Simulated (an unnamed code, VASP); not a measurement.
**Two plane-wave programs on Si**

Contents of POSCAR:

```
Si
1.0
    4.1751792452      0.0000000000      0.0000000000
   -2.0875845568      3.6158139383      0.0000000000
    0.0000000000      0.0000000000      2.6897254537
Si
2
Direct
    0.3333300000      0.6666700000      0.5000000000
    0.6666700000      0.3333300000      0.5000000000
```

INCAR.step1

```
PREC = Accurate ; ENCUT = 520
EDIFF = 1E-5 ; ISMEAR = -1
SIGMA = 0.05 ; LREAL = False
LASPH = True ; NELM = 100
ALGO = Normal ; ISIF = 2
LWAVE = True ; LCHARG = False
GGA = PE ; NBANDS = 11
```

Contents of INCAR.step2:

```
PREC = Accurate ; ENCUT = 520
EDIFF = 1E-6 ; ISMEAR = -1
SIGMA = 0.05 ; LREAL = False
LASPH = True ; NELM = 100
ALGO = Normal ; ISIF = 2
LWAVE = False ; LCHARG = False
GGA = PE ; LHFCALC = True
HFSCREEN = 0.2079 ; PRECFOCK = Normal
ISTART = 1 ; NBANDS = 11
```

KPOINTS

```
regular mesh
0
Gamma
  4 4 5
```

File input.yaml:

```yaml
crystal:
  lattice:
    - [4.1751792452, 0.0, 0.0]
    - [-2.0875845568, 3.6158139383, 0.0]
    - [0.0, 0.0, 2.6897254537]
  atoms:
    - { symbol: Si, position: [0.33333, 0.66667, 0.5] }
    - { symbol: Si, position: [0.66667, 0.33333, 0.5] }
hamiltonian:
  xc: hse06
  pseudopotentials: { kind: paw }
kpoints:
  mp_grid: { grid: [4, 4, 5] }
scf:
  occupations: { method: fermi_dirac, width: 0.05 }
output:
  forces: true
  stress: true
  eigenvalues: true
  write_density: true
  write_potential: true
  elf: true
  volumetric_format: npy
```

Alike in both runs: task single point; functional HSE06; k mesh 4 × 4 × 5; occupations fermi-dirac, width 0.05 eV; no spin polarisation.

```csv
,VASP,unnamed code
version,VASP 6.6.1,unnamed code
potentials or method,"VASP PAW PBE potentials, release 64 (Si)",unnamed-code PAW
plane-wave cutoff (eV),520,420
valence electrons in the cell,8,8
```

|  | VASP | unnamed code | unnamed code less VASP |
| --- | --- | --- | --- |
| gap on the k mesh at the Fermi level (eV) | none | none | - |
| pressure (GPa) | -5.6 | -5.3 | +0.26 |
| traceless stress, the component that is largest in VASP (GPa) | -7.33 | -7.39 | -0.064 |

A gap of «none» marks a metal or a gap that the smearing closes. With one functional, cell and mesh, what is left measures potentials, basis and numerics.

The k mesh is coarse, so the values compare programs but aren't converged.

Time and hardware:

- unnamed code: 5.7 s of wall time on 2 threads of an Intel Xeon at 2.7 GHz, started by `dft run input.yaml --threads 2 --pin off --max-ram 5632MiB --backend cpu --events-out ev --progress --plain --runs-dir out`.

Each time is that of a single run on a shared host, so it is rough. A time includes anything else that the run computed. The unnamed code was a development build. These times show the scale of the cost.
